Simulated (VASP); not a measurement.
Wanted: the native input for a VASP 6.6.1 run.

| Item | Value |
| --- | --- |
| Task | single point |
| Functional | PBE |
| Potentials or basis | VASP PAW PBE potentials, release 64 (Al) |
| Cutoff | 500 eV |
| k mesh | 18 × 18 × 18 |
| Occupations | gaussian, width 0.1 eV |
| Spin | no spin polarisation |
| Dipole correction | no |
| Further INCAR settings | ALGO = Normal; EDIFF = 1e-06; NBANDS = 8 |

The structure of Al lies in POSCAR:

```
Al
1.0
    0.0000000000      2.0207284924      2.0207284924
    2.0207284924      0.0000000000      2.0207284924
    2.0207284924      2.0207284924      0.0000000000
Al
1
Direct
    0.0000000000      0.0000000000      0.0000000000
```

One way to write it, as run:

INCAR

```
SYSTEM = Al
  PREC = Accurate
  ENCUT = 500
  EDIFF = 1E-6
  ISMEAR = 0
  SIGMA = 0.1
  LREAL = .False.
  LASPH = .True.
  NELM = 120
  ALGO = Normal
  ISIF = 2
  LWAVE = .False.
  LCHARG = .False.
  GGA = PE
  NBANDS = 8
  GGA_COMPAT = .False.
```

KPOINTS

```
regular mesh
0
Gamma
  18 18 18
  0 0 0
```

Potentials or basis: VASP PAW PBE potentials, release 64 (Al).

Run with:

```bash
$ cat potpaw_PBE.64/Al/POTCAR > POTCAR
$ mpirun -np 1 vasp_std > vasp.out
```

It gave:

```yaml
Pressure: 0.0 GPa
Band_gap_on_the_k_mesh: zero (an odd number of electrons rules out a gap without spin polarisation)
```

Run time: 19 s on 1 thread of Intel Xeon 8481C (shared host), peak memory 0.14 GiB.
